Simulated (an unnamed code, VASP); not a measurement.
**Na4AgS3: VASP beside the unnamed code**

```
Na Ag S
1.0
     6.52305    0.00000    0.00000
    -3.26153    5.64913    0.00000
     0.00000    0.00000    5.23411
Na Ag S
4 1 3
Direct
  0.50000 0.00000 0.00000
  0.00000 0.50000 0.00000
  0.50000 0.50000 0.00000
  0.00000 0.00000 0.00000
  0.00000 0.00000 0.50000
  0.50000 0.00000 0.50000
  0.00000 0.50000 0.50000
  0.50000 0.50000 0.50000
```

Alike in both runs: functional PBE; k mesh 3 × 3 × 2; occupations gaussian, width 0.15 eV; no spin polarisation.

The unnamed code relaxed the structure, and its values are those at the end. VASP's run is a single point on that final structure, the one shown.

|  | VASP | unnamed code |
| --- | --- | --- |
| version | VASP 6.6.1 | unnamed code |
| potentials or method | VASP PAW PBE potentials, release 64 (Na_pv, Ag, S) | scalar-relativistic, plane waves, PAW |
| plane-wave cutoff (eV) | 500 | 420 |
| valence electrons in the cell | 57 | 73 |

|  | VASP | unnamed code | unnamed code less VASP |
| --- | --- | --- | --- |
| gap on the k mesh at the Fermi level (eV) | none | none | - |
| pressure (GPa) | 0.3 | 0.3 | 0.00 |

A gap of «none» marks a metal or a gap that the smearing closes. The functional is the same, so the differences come from potentials, cutoffs and numerics. VASP's potentials hold 57 valence electrons a cell and the unnamed code's 73, so a difference there can come from the potentials and not from the codes.

The k mesh is coarse, so the values compare programs but aren't converged.

How long it took:

|  | VASP | unnamed code |
| --- | --- | --- |
| wall time | not given | 52 s |
| run on | 1 core | 1 thread |
| processor | Intel Xeon 8481C | Arm Neoverse N1 |
| launch command | `mpirun -np 1 vasp_std > vasp.out` | `dft run input.yaml --threads 1 --pin off --max-ram 2560MiB --backend cpu --events-out ev --progress --plain --runs-dir out` |

Each time is that of a single run on a host shared with other jobs, which can slow it. The unnamed code's time covers its whole relaxation, of 8 steps. The unnamed code was a development build.
